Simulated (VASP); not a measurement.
Set up this calculation in VASP 6.6.1, as the native input.

```yaml
Task: single point
Functional: PBE
Potentials_or_basis: VASP PAW PBE potentials, release 64 (Nd_3, Zr_sv, S), 4f in core
Cutoff: 500 eV
k_mesh: 12 × 12 × 6
Occupations: gaussian, width 0.1 eV
Spin: no spin polarisation
Dipole_correction: no
Further_INCAR_settings: ALGO = Normal; EDIFF = 1e-06; NBANDS = 26
```

The structure of NdZrS2 lies in POSCAR:

```
NdZrS2
1.0
    3.7554741839      0.0000000000      0.0000000000
   -1.8777370920      3.2523360465      0.0000000000
    0.0000000000      0.0000000000      7.4961901405
Nd Zr S
1 1 2
Direct
    0.6666666667      0.3333333333      0.5000000000
    0.6666666667      0.3333333333      0.0000000000
    0.3333333333      0.6666666667      0.2199260704
    0.3333333333      0.6666666667      0.7800739296
```

One way to write it, as run:

INCAR

```
PREC     = Accurate       # precision mode
ENCUT    = 500            # plane-wave cutoff, eV
EDIFF    = 1E-6           # SCF threshold, eV
ISMEAR   = 0              # smearing method
SIGMA    = 0.1            # smearing width, eV
LREAL    = False          # projectors in reciprocal space
LASPH    = True           # aspherical terms in the spheres
NELM     = 200            # most SCF steps
ALGO     = Normal         # electronic algorithm
ISIF     = 2              # what is computed and relaxed
LWAVE    = False          # write WAVECAR
LCHARG   = False          # write CHGCAR
GGA      = PE             # functional
NBANDS   = 26             # bands
GGA_COMPAT= False        
LMAXMIX  = 6              # l up to which the mixer works
```

KPOINTS

```
regular mesh
0
Gamma
  12 12 6
```

Potentials or basis: VASP PAW PBE potentials, release 64 (Nd_3, Zr_sv, S), 4f in core.

Command:

```sh
$ cat potpaw_PBE.64/Nd_3/POTCAR potpaw_PBE.64/Zr_sv/POTCAR potpaw_PBE.64/S/POTCAR > POTCAR
$ mpirun -np 1 vasp_std > vasp.out
```

Results of the run:

| Property | Result |
| --- | --- |
| Pressure | -7.7 GPa |
| Largest force | 0.004 eV/Å |
| Band gap on the k mesh | zero (an odd number of electrons rules out a gap without spin polarisation) |

Caveat: the cell stands under tension; spin-orbit coupling is left out, which moves the levels of the heavy elements; the 4f electrons are frozen in the core, so they carry no moment and show no levels; an odd number of electrons without spin polarisation forces a metal; a magnetic or distorted state may lie lower; the run has no spin polarisation.

Run time: 95 s on 1 thread of Intel(R) Xeon(R) 6975P-C (Granite Rapids), with other jobs on the host, peak memory 0.32 GiB.
